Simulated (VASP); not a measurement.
Here is a VASP 6.6.1 calculation.

The input INCAR:

```
PREC = Accurate
ENCUT = 520
EDIFF = 1E-8
ISMEAR = -1
SIGMA = 0.05
LREAL = F
LASPH = T
NELM = 80
ALGO = Normal
ISIF = 2
LWAVE = F
LCHARG = F
GGA = PE
LEFG = T
NBANDS = 11
```

File KPOINTS:

```
regular mesh
0
Gamma
  13 13 13
```

POSCAR

```
Si
1.0
    0.0000000000      2.6885525007      2.6885525007
    2.6885525007      0.0000000000      2.6885525007
    2.6885525007      2.6885525007      0.0000000000
Si
2
Direct
    0.0000000000      0.0000000000      0.0000000000
    0.2500000000      0.2500000000      0.2500000000
```

Potentials or basis: VASP PAW PBE potentials, release 64 (Si).

Run with:

```console
$ cat potpaw_PBE.64/Si/POTCAR > POTCAR
$ mpirun -np 1 vasp_std > vasp.out
```

(1) Predict the band gap on the k mesh.

(2) Predict the pressure.

Answers

(1) 0.55 eV (least direct gap 2.58 eV).

(2) 5.0 GPa.

Caveat: the cell stands under pressure; an odd mesh through Γ misses points on the zone boundary, where band edges can lie.

The VASP run behind this (2 atoms in its input) took 23 s of wall time on one MPI rank of Intel Xeon Platinum 8488C (Sapphire Rapids). The host was shared, so the time is rough.
